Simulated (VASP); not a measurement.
Li3Pt, 4 atoms in the cell. The structure is cubic, space group Fm-3m (No. 225). Conventional cell: a = 5.906 Å, b = 5.906 Å, c = 5.906 Å, α = 90.00°, β = 90.00°, γ = 90.00°. Within 3.4 Å of Li (site symmetry -43m) lie 10 Li at 2.56 to 2.95 Å and 4 Pt at 2.56 Å. Li (site symmetry m-3m) has 8 Li at 2.56 Å and 6 Pt at 2.95 Å within 3.4 Å. Within 3.4 Å of Pt (site symmetry m-3m) lie 14 Li at 2.56 to 2.95 Å. 

| Property | Result |
| --- | --- |
| Program | VASP 6.6.1 |
| Task | single point |
| Functional | PBEsol |
| Dispersion | D3(BJ) |
| Potentials or basis | VASP PAW PBE potentials, release 64 (Li_sv, Pt) |
| Cutoff | 750 eV |
| k mesh | 7 × 7 × 7 |
| Occupations | fermi-dirac, width 0.1 eV |
| Spin | no spin polarisation |
| Dipole correction | no |
| Further INCAR settings | ALGO = Normal; EDIFF = 1e-06; NBANDS = 18 |

Potentials or basis: VASP PAW PBE potentials, release 64 (Li_sv, Pt).

Command:

```bash
$ cat potpaw_PBE.64/Li_sv/POTCAR potpaw_PBE.64/Pt/POTCAR > POTCAR
$ mpirun -np 1 vasp_std > vasp.out
```

Hardware: 1 thread of Intel Xeon 8481C, on a shared host.

**Question.** How long does it take, and how much memory?

**Answer.** Wall time 24 s on 1 thread of Intel Xeon 8481C (shared host), peak memory 0.26 GiB. Counts: scf iterations 12, k points 20.
